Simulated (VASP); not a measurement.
A run of VASP 6.6.1 is set up as follows.

The input INCAR:

```
SYSTEM = ZrO2
ALGO = Normal
EDIFF = 1E-6
ENCUT = 600
GGA = PE
GGA_COMPAT = .FALSE.
ISIF = 2
ISMEAR = 0
LASPH = .TRUE.
LCHARG = .FALSE.
LREAL = .FALSE.
LWAVE = .FALSE.
NBANDS = 19
NELM = 120
PREC = Accurate
SIGMA = 0.05
```

KPOINTS

```
k-points
0
G
  8 8 8
  0 0 0
```

Contents of POSCAR:

```
ZrO2
1.0
    0.0000000000      2.5350000000      2.5350000000
    2.5350000000      0.0000000000      2.5350000000
    2.5350000000      2.5350000000      0.0000000000
Zr O
1 2
Direct
   -0.0062266296     -0.0062266296      0.0062266296
    0.2677514793      0.2677514793      0.2322485207
    0.7677514793      0.7677514793      0.7322485207
```

Potentials or basis: VASP PAW PBE potentials, release 64 (Zr_sv, O).

The run is started by

```console
$ cat potpaw_PBE.64/Zr_sv/POTCAR potpaw_PBE.64/O/POTCAR > POTCAR
$ mpirun -np 1 vasp_std > vasp.out
```

Problem. What does it give for the band gap on the k mesh?

Solution. 3.34 eV (least direct gap 3.82 eV).

Problem. Predict the largest force.

Solution. 0.752 eV/Å.

Forces on the atoms (eV/Å):
```
Zr   0.000  0.000  0.752
O    0.000  0.000 -0.376
O    0.000  0.000 -0.376
```

Caveat: the cell differs from its parent crystal (atoms displaced along a vibrational mode). A k mesh can miss the band edges.

Cost: the PBE single point behind this (3 atoms in its input) took 48 s on one MPI rank of Intel Xeon 8259CL. The host was shared, so the time is rough.
